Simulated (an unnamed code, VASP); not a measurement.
# CdF2: VASP beside the unnamed code

INCAR

```
SYSTEM = CdF2
PREC = Accurate
ENCUT = 520
EDIFF = 1E-7
ISMEAR = 0
SIGMA = 0.05
LREAL = .FALSE.
LASPH = .TRUE.
NELM = 80
ALGO = Normal
ISIF = 2
LWAVE = .FALSE.
LCHARG = .TRUE.
GGA = PS
LELF = .TRUE.
LVHAR = .TRUE.
NBANDS = 20
```

The input KPOINTS:

```
Automatic mesh
0
G
  8 8 8
  0 0 0
```

POSCAR

```
CdF2
1.0
    0.0000000000      2.8468671507      2.4901674840
    2.7391842324      0.0000000000      2.4901674840
    2.7391842324      2.8468671507      0.0000000000
Cd F
1 2
Direct
    0.0000000000      0.0000000000      0.0000000000
    0.2500000000      0.2500000000      0.2500000000
    0.7500000000      0.7500000000      0.7500000000
```

Input for the unnamed code:

```yaml
crystal:
  lattice:
    - [0.0, 2.8468671507, 2.490167484]
    - [2.7391842324, 0.0, 2.490167484]
    - [2.7391842324, 2.8468671507, 0.0]
  atoms:
    - { symbol: Cd, position: [0.0, 0.0, 0.0] }
    - { symbol: F, position: [0.25, 0.25, 0.25] }
    - { symbol: F, position: [0.75, 0.75, 0.75] }
basis:
  ecutwfc: 520.0
kpoints:
  mp_grid: { grid: [8, 8, 8] }
hamiltonian:
  xc: pbesol
scf:
  occupations: { method: gaussian, width: 0.05 }
output:
  forces: true
  stress: true
  eigenvalues: true
```

Change from the starting cell: strain +e along x and -e along y -0.0200, strain +e along z and -e/2 along x and y -0.0750.

Alike in both runs: task single point; functional PBEsol; k mesh 8 × 8 × 8; occupations gaussian, width 0.05 eV; no spin polarisation.

|  | VASP | unnamed code |
| --- | --- | --- |
| version | VASP 6.6.1 | unnamed code |
| potentials or method | VASP PAW PBE potentials, release 64 (Cd, F) | scalar-relativistic, plane waves, PAW |
| plane-wave cutoff (eV) | 520 | 520 |
| valence electrons in the cell | 26 | 34 |

```csv
,VASP,unnamed code,unnamed code less VASP
gap on the k mesh at the Fermi level (eV),2.50,2.53,+0.034
least direct gap on the mesh (eV),3.04,3.08,+0.040
pressure (GPa),1.2,0.4,-0.80
"traceless stress, the component that is largest in VASP (GPa)",8.95,9.08,+0.134
```

VASP's potentials were made for PBE, not for PBEsol. With one functional, cell and mesh, what is left measures potentials, basis and numerics. VASP's potentials hold 26 valence electrons a cell and the unnamed code's 34, so a difference there can come from the potentials and not from the codes.

How long it took:

- unnamed code: 4.3 s of wall time on 1 thread of an Arm Neoverse V1, started by `dft run input.yaml --threads 1 --pin off --max-ram 2048MiB --backend cpu --events-out ev --progress --plain --runs-dir out`.

Each time is that of a single run on a shared host, so it is rough. A run may also have computed things that aren't shown. The unnamed code was a development build. These times show the scale of the cost.
